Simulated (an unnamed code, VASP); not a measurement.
Two plane-wave programs on TiAl3

```xyz
4
Lattice="-1.8894 1.8894 4.2419 1.8894 -1.8894 4.2419 1.8894 1.8894 -4.2419" Properties=species:S:1:pos:R:3 pbc="T T T"
Ti    0.0000    0.0000    0.0000
Al    0.0000    0.0000    4.2419
Al    0.0000    1.8894    2.1209
Al    1.8894    0.0000    2.1209
```

Alike in both runs: functional LDA; k mesh 16 × 16 × 16; occupations gaussian, width 0.1 eV; no spin polarisation.

The unnamed code relaxed the structure, and its values are those at the end. VASP's run is a single point on that final structure, the one shown.

```csv
,VASP,unnamed code
version,VASP 6.6.1,unnamed code
potentials or method,"VASP PAW LDA potentials, release 64 (Ti_sv, Al), cutoff 520 eV","scalar-relativistic, plane waves, PAW"
valence electrons in the cell,21,21
```

VASP gave:

| Property | Result |
| --- | --- |
| gap on the k mesh at the Fermi level (eV) | none |
| pressure (GPa) | 0.1 |

Problem. Estimate the unnamed code's values.

Solution. gap on the k mesh at the Fermi level (eV): none; pressure (GPa): 0.0.

LDA's correlation is that of Perdew and Zunger in VASP and of Perdew and Wang (1992) in the unnamed code. A gap of «none» marks a metal or a gap that the smearing closes.

Run times:

- unnamed code: 109 s of wall time on 1 thread of an Arm Neoverse V1, started by `dft run input.yaml --threads 1 --pin off --max-ram 3072MiB --backend cpu --events-out ev --progress --plain --runs-dir out`.

Each time is that of a single run on a shared host, so it is rough. The unnamed code's time covers its whole relaxation, of 5 steps. The unnamed code was a development build. These times show the scale of the cost.
